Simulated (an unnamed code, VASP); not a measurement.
**One calculation of HC6, two programs**

```
C H
1.0
     4.88953    0.00000    0.00000
    -1.22238    8.78496    0.00000
     0.00000    0.00000   22.74747
C H
12 2
Cartesian
  0.0000 0.6804 4.0000
  2.4448 0.6804 4.0000
  1.2224 0.8504 4.6849
  3.6671 0.8504 4.6849
  1.2224 1.1906 6.0548
  3.6671 1.1906 6.0548
  0.0000 1.3574 6.7220
  2.4448 1.3574 6.7220
  0.0000 1.7173 8.1518
  2.4448 1.7173 8.1518
  1.2224 1.8685 8.7475
  3.6671 1.8685 8.7475
  0.0814 1.1324 9.8375
  -0.0814 2.3022 9.8375
```

Alike in both runs: task single point; functional LDA; k mesh 6 × 3 × 1; occupations gaussian, width 0.1 eV; no spin polarisation.

```csv
,VASP,unnamed code
version,VASP 6.6.1,unnamed code
potentials or method,"VASP PAW LDA potentials, release 64 (C, H)","scalar-relativistic, plane waves, PAW"
plane-wave cutoff (eV),520,420
valence electrons in the cell,50,50
```

```csv
,VASP,unnamed code,unnamed code less VASP
gap on the k mesh at the Fermi level (eV),none,none,-
rms of the force components (eV/Å),1.462,1.469,+0.0073
```

LDA's correlation is that of Perdew and Zunger in VASP and of Perdew and Wang (1992) in the unnamed code. Atom by atom the forces differ by 0.022 eV/Å (rms over components). A gap of «none» marks a metal or a gap that the smearing closes.

Run times:

- unnamed code: 36 s of wall time on 1 thread of an Arm Neoverse V2, started by `dft run input.yaml --threads 1 --pin off --max-ram 3072MiB --backend cpu --events-out ev --progress --plain --runs-dir out`.

Each run was timed once on a shared host, so it is rough. A run may also have computed things that aren't shown. The unnamed code was a development build. These times show the scale of the cost.
